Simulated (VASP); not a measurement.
Runs of VASP 6.6.1 on WC. The structure is that of space group P-6m2 (No. 187), or close to it. The cells are those of the table. 

| level | U | cell | cutoff (eV) | gap on the mesh (eV) | pressure (GPa) |
| --- | --- | --- | --- | --- | --- |
| r2SCAN | - | a = 2.964, b = 2.964, c = 2.892 Å, angles 90.0, 90.0, 120.0°, 2 atoms | 1430 | none | (b) |
| PBE+U | W d U = 3.0 eV | a = 2.925, b = 2.925, c = 2.845 Å, angles 90.0, 90.0, 120.0°, 2 atoms | 1300 | none | 7.0 |
| PBEsol+U | W d U = 3.5 eV | a = 2.902, b = 2.902, c = 2.826 Å, angles 90.0, 90.0, 120.0°, 2 atoms | 1300 | none | 8.6 |
| r2SCAN+rVV10 | - | a = 2.847, b = 2.847, c = 2.779 Å, angles 90.0, 90.0, 120.0°, 2 atoms | 1430 | none | (a) |
| PBE+U | W d U = 2.0 eV | a = 2.924, b = 2.924, c = 2.845 Å, angles 90.0, 90.0, 120.0°, 2 atoms | 1300 | none | 4.9 |

Alike in all rows: task single point; potentials or basis VASP PAW PBE potentials, release 64 (W_sv, C_h); no spin polarisation; k mesh 10 × 10 × 9; smearing fermi-dirac 0.05 eV.

Question: Estimate the missing entries.

Answer: (a) 31.3; (b) -18.3.

Caveats: spin-orbit coupling is left out, which moves the levels of the heavy elements; the cell stands under pressure (at least some runs); the PAW data sets were made with another functional, which shifts forces and pressure a little (at least some runs); U without spin polarisation on a metal has little footing (at least some runs); the U is typed as a test and isn't derived for this compound (at least some runs); the cell stands under tension (at least some runs).

A k mesh can miss the band edges, and the runs leave out spin-orbit coupling on W.

A gap of «none» marks levels without a gap at the run's occupations.

Cost: 5 timed runs behind this (inputs of 2 atoms) took 62 s to 7.5 min of wall time each (median 2.4 min), on one MPI rank of various AMD EPYC and Intel Xeon processors. Of these: PBEsol+U single point, 94 s; PBE+U single point (2 runs), 62 s to 2.7 min each; r2SCAN single point, 7.5 min. Launch command: `mpirun -np 1 vasp_std > vasp.out`. Each time covers all that its run computed. The hosts were shared with other jobs.
